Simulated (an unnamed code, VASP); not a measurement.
# Two plane-wave programs on MnAl2

```xyz
3
Lattice="0.0000 2.8834 2.8834 2.8834 0.0000 2.8834 2.8834 2.8834 0.0000" Properties=species:S:1:pos:R:3 pbc="T T T"
Mn    0.0000    0.0000    0.0000
Al    1.4417    1.4417    1.4417
Al    4.3251    4.3251    4.3251
```

Alike in both runs: functional PBE; k mesh 5 × 5 × 5; occupations gaussian, width 0.0215 eV; no spin polarisation.

The unnamed code relaxed the structure, and its values are those at the end. VASP's run is a single point on that final structure, the one shown.

```csv
,VASP,unnamed code
version,VASP 6.6.1,unnamed code
potentials or method,"VASP PAW PBE potentials, release 64 (Mn_pv, Al), cutoff 500 eV",PAW plane waves
valence electrons in the cell,19,21
```

```tsv
	VASP	unnamed code	unnamed code less VASP
gap on the k mesh at the Fermi level (eV)	none	none	-
pressure (GPa)	-0.1	0.0	+0.09
```

A gap of «none» marks a metal or a gap that the smearing closes. VASP's potentials hold 19 valence electrons a cell and the unnamed code's 21, so a difference there can come from the potentials and not from the codes.

The k mesh is coarse, so the values compare programs but aren't converged.

How long it took:

|  | unnamed code | VASP |
| --- | --- | --- |
| wall time | 3.4 s | not given |
| run on | 1 thread | 1 core |
| processor | Arm Neoverse V2 | Intel Xeon 8259CL |
| launch command | `dft run input.yaml --threads 1 --pin off --max-ram 2560MiB --backend cpu --events-out ev --progress --plain --runs-dir out` | `mpirun -np 1 vasp_std > vasp.out` |

Each run was timed once on a host shared with other jobs, which can slow it. The unnamed code's time covers its whole relaxation, of 5 steps. The unnamed code was a development build. These times show the scale of the cost.
